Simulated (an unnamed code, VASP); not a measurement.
# Al: VASP beside the unnamed code

The input INCAR:

```
PREC = Accurate ; ENCUT = 520
EDIFF = 1E-7 ; ISMEAR = -1
SIGMA = 0.1 ; LREAL = False
LASPH = True ; NELM = 80
ALGO = Normal ; ISIF = 2
LWAVE = False ; LCHARG = False
NBANDS = 12
```

Contents of KPOINTS:

```
regular mesh
0
Gamma
  9 9 13
```

Contents of POSCAR:

```
Al
1.0
    4.3949351798      0.0000000000      0.0000000000
   -2.1974675899      3.8061255137      0.0000000000
    0.0000000000      0.0000000000      2.7192143921
Al
3
Direct
    1.0000000000      1.0000000000      0.0000000000
    0.3333333333      0.6666666667      0.5000000000
    0.6666666667      0.3333333333      0.5000000000
```

Input for the unnamed code:

```yaml
crystal:
  lattice:
    - [4.3949351798, 0.0, 0.0]
    - [-2.1974675899, 3.8061255137, 0.0]
    - [0.0, 0.0, 2.7192143921]
  atoms:
    - { symbol: Al, position: [1.0, 1.0, 0.0] }
    - { symbol: Al, position: [0.3333333333, 0.6666666667, 0.5] }
    - { symbol: Al, position: [0.6666666667, 0.3333333333, 0.5] }
hamiltonian:
  xc: lda
  pseudopotentials:
    kind: paw
    paw:
      Al: "pseudopotentials/Al.paw"
basis:
  ecutwfc: 420
  fft_grid_basis: typed
kpoints:
  mp_grid: { grid: [9, 9, 13], shift: [0, 0, 0] }
magnetization:
  spin_polarized: false
scf:
  occupations: { method: fermi_dirac, width: 0.1 }
  lower_state_search: "off"
output:
  stress: true
  write_density: true
  write_potential: true
  elf: true
  volumetric_format: npy
```

Alike in both runs: task single point; functional LDA; k mesh 9 × 9 × 13; occupations fermi-dirac, width 0.1 eV; no spin polarisation.

|  | VASP | unnamed code |
| --- | --- | --- |
| version | VASP 6.6.1 | unnamed code |
| potentials or method | VASP PAW LDA potentials, release 64 (Al), cutoff 520 eV | plane waves (420 eV) with PAW, scalar-relativistic |
| valence electrons in the cell | 9 | 9 |

```csv
,VASP,unnamed code,unnamed code less VASP
pressure (GPa),7.3,7.2,-0.12
"traceless stress, the component that is largest in VASP (GPa)",-2.56,-2.55,+0.009
```

LDA's correlation is that of Perdew and Zunger in VASP and of Perdew and Wang (1992) in the unnamed code.
